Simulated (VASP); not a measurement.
A run of VASP 6.6.1 is set up as follows.

Contents of INCAR:

```
ALGO = Normal ; EDIFF = 1E-7
EDIFFG = -0.08 ; ENCUT = 500
GGA = PE ; GGA_COMPAT = F
IBRION = 2 ; ISIF = 3
ISMEAR = 0 ; LASPH = T
LCHARG = F ; LREAL = F
LWAVE = F ; NELM = 120
NELMIN = 4 ; NSW = 36
PREC = Accurate ; SIGMA = 0.2
```

Contents of KPOINTS:

```
k-points
0
Gamma
  4 4 4
```

Contents of POSCAR:

```
CaB6
1.0
    0.0000000000      3.3989147100      3.3989147100
    3.3989147100      0.0000000000      3.3989147100
    3.3989147100      3.3989147100      0.0000000000
Ca B
1 6
Direct
    0.5000000000      0.5000000000      0.5000000000
    0.0842908400      0.4157091600      0.4157091600
    0.4157091600      0.0842908400      0.0842908400
    0.4157091600      0.0842908400      0.4157091600
    0.0842908400      0.4157091600      0.0842908400
    0.4157091600      0.4157091600      0.0842908400
    0.0842908400      0.0842908400      0.4157091600
```

Potentials or basis: VASP PAW PBE potentials, release 64 (Ca_sv, B).

The run is started by

```sh
$ cat potpaw_PBE.64/Ca_sv/POTCAR potpaw_PBE.64/B/POTCAR > POTCAR
$ mpirun -np 1 vasp_std > vasp.out
```

(1) What does it give for the space group after relaxing (to 0.1 Å)?

(2) What does it give for the relaxed cell?

(3) What does it give for the relaxed volume?

(4) What does it give for the band gap on the k mesh?

## Answers

(1) F-43m (No. 216).

(2) a = 5.380 Å, b = 5.380 Å, c = 5.380 Å, α = 60.00°, β = 60.00°, γ = 60.00°.

(3) 15.73 Å³/atom.

(4) zero (bands 14 and 15 overlap by 1.23 eV).

Caveat: the k points lie up to 0.36 Å⁻¹ apart in the final cell, too coarse for converged energies and pressures of a metal; the volume moved by over 15 % at a fixed basis, so the end points are rough.

Timing: the PBE cell relaxation behind this (7 atoms in its input) took 93 s on one MPI rank of Intel Xeon 8259CL. The host was shared, so the time is rough.
